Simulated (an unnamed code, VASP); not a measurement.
# One calculation of Sr, two programs

Contents of INCAR:

```
PREC = Accurate
ENCUT = 520
EDIFF = 1E-6
ISMEAR = 0
SIGMA = 0.1
LREAL = False
LASPH = True
NELM = 100
ALGO = Fast
ISIF = 2
LWAVE = False
LCHARG = False
GGA = PS
NBANDS = 17
```

The input KPOINTS:

```
Automatic mesh
0
Gamma
  12 12 12
```

File POSCAR:

```
Sr
1.0
    4.6699047934      0.0000000000      0.0000000000
    0.0000000000      4.6699047934      0.0000000000
    0.0000000000      0.0000000000      4.5298076496
Sr
2
Direct
    0.0000000000      0.0000000000      0.0000000000
    0.5000000000      0.5000000000      0.5000000000
```

Input for the unnamed code:

```yaml
crystal:
  lattice:
    - [4.6699047934, 0.0, 0.0]
    - [0.0, 4.6699047934, 0.0]
    - [0.0, 0.0, 4.5298076496]
  atoms:
    - { symbol: Sr, position: [0.0, 0.0, 0.0] }
    - { symbol: Sr, position: [0.5, 0.5, 0.5] }
basis:
  ecutwfc: 420
kpoints:
  mp_grid: { grid: [12, 12, 12] }
hamiltonian:
  xc: pbesol
scf:
  occupations: { method: gaussian, width: 0.1 }
output:
  forces: true
  stress: true
  eigenvalues: true
```

Change from the starting cell: strain along c alone, the other axes held, atoms relaxed: -3.0 %.

Alike in both runs: task single point; functional PBEsol; k mesh 12 × 12 × 12; occupations gaussian, width 0.1 eV; no spin polarisation.

|  | VASP | unnamed code |
| --- | --- | --- |
| version | VASP 6.6.1 | unnamed code |
| potentials or method | VASP PAW PBE potentials, release 64 (Sr_sv) | scalar-relativistic, plane waves, PAW |
| plane-wave cutoff (eV) | 520 | 420 |
| valence electrons in the cell | 20 | 20 |

```csv
,VASP,unnamed code,unnamed code less VASP
gap on the k mesh at the Fermi level (eV),none,none,-
pressure (GPa),0.5,0.4,-0.01
"traceless stress, the component that is largest in VASP (GPa)",0.12,0.11,-0.002
```

VASP's potentials were made for PBE, not for PBEsol. A gap of «none» marks a metal or a gap that the smearing closes.

Run times:

- unnamed code: 4 s of wall time on 1 thread of an AMD EPYC 9R45 (Zen 5), started by `dft run input.yaml --threads 1 --pin off --max-ram 2560MiB --backend cpu --events-out ev --progress --plain --runs-dir out`.

Each time is that of a single run on a shared host, so it is rough. A run may also have computed things that aren't shown. The unnamed code was a development build. These times show the scale of the cost.
